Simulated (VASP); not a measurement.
A run of VASP 6.6.1 is set up as follows.

INCAR

```
PREC     = Accurate       # precision mode
ENCUT    = 520            # plane-wave cutoff, eV
EDIFF    = 1E-8           # SCF threshold, eV
ISMEAR   = -1             # smearing method
SIGMA    = 0.05           # smearing width, eV
LREAL    = False          # projectors in reciprocal space
LASPH    = True           # aspherical terms in the spheres
NELM     = 120            # most SCF steps
ALGO     = Normal         # electronic algorithm
ISIF     = 2              # what is computed and relaxed
LWAVE    = False          # write WAVECAR
LCHARG   = False          # write CHGCAR
GGA      = PE             # functional
LEFG     = True         
NBANDS   = 7              # bands
GGA_COMPAT= False
```

Contents of KPOINTS:

```
Automatic mesh
0
Gamma
  20 20 20
```

Contents of POSCAR:

```
Be
1.0
   -1.2500666702      1.2500666702      1.2500666702
    1.2500666702     -1.2500666702      1.2500666702
    1.2500666702      1.2500666702     -1.2500666702
Be
1
Direct
    0.0000000000      0.0000000000      0.0000000000
```

Potentials or basis: VASP PAW PBE potentials, release 64 (Be).

Run with:

```sh
$ cat potpaw_PBE.64/Be/POTCAR > POTCAR
$ mpirun -np 1 vasp_std > vasp.out
```

**Question.** Predict the band gap on the k mesh.

**Answer.** Zero (bands 1 and 2 overlap by 5.29 eV).

**Question.** What does it give for the pressure?

**Answer.** 0.2 GPa.

Run time: the VASP run behind this took 8 s of wall time on one MPI rank of Intel Xeon Platinum 8259CL (Skylake/Cascade Lake). The host was shared, so the time is rough.
